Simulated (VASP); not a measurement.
Wanted: the native input for a VASP 6.6.1 run.

* Task: single point
* Functional: r2SCAN
* Potentials or basis: VASP PAW PBE potentials, release 64 (Te)
* Cutoff: 550 eV
* k mesh: 9 × 9 × 9
* Occupations: fermi-dirac, width 0.05 eV
* Spin: no spin polarisation
* Dipole correction: no
* Further INCAR settings: ALGO = Normal; EDIFF = 1e-06; NBANDS = 9

Te:

```xyz
1
Lattice="2.3059 1.3313 1.6910 -2.3059 1.3313 1.6910 0.0000 -2.6626 1.6910" Properties=species:S:1:pos:R:3 pbc="T T T"
Te    0.0000    0.0000    2.5364
```

These files were run (other wordings do the same):

POSCAR

```
Te
1.0
    2.3059043427      1.3313144930      1.6909537039
   -2.3059043427      1.3313144930      1.6909537039
    0.0000000000     -2.6626289860      1.6909537039
Te
1
Direct
    0.5000000000      0.5000000000      0.5000000000
```

INCAR.step1

```
ALGO = Normal
EDIFF = 1E-5
ENCUT = 550
GGA = PE
GGA_COMPAT = F
ISMEAR = -1
LASPH = T
LCHARG = F
LREAL = F
LWAVE = T
NBANDS = 9
NELM = 120
PREC = Accurate
SIGMA = 0.05
```

INCAR.step2

```
ALGO = Normal
EDIFF = 1E-6
ENCUT = 550
GGA_COMPAT = F
ISIF = 2
ISMEAR = -1
ISTART = 1
LASPH = T
LCHARG = T
LELF = T
LMIXTAU = T
LREAL = F
LVHAR = T
LWAVE = F
METAGGA = R2SCAN
NBANDS = 9
NELM = 120
PREC = Accurate
SIGMA = 0.05
```

KPOINTS

```
k-points
0
Gamma
  9 9 9
```

Potentials or basis: VASP PAW PBE potentials, release 64 (Te).

Command:

```sh
$ cat potpaw_PBE.64/Te/POTCAR > POTCAR
$ cp INCAR.step1 INCAR
$ mpirun -np 1 vasp_std > vasp.out
$ cp INCAR.step2 INCAR
$ mpirun -np 1 vasp_std > vasp.out
```

Results of the run:

```
Pressure               : 2.1 GPa
Band gap on the k mesh : zero (bands 3 and 4 overlap by 5.25 eV)
```

Caveat: the PAW data sets were made with another functional, which shifts forces and pressure a little; spin-orbit coupling is left out, which moves the levels of the heavy elements.

It took 110 s on 1 thread of Intel Xeon 8259CL (shared host), peak memory 0.16 GiB.
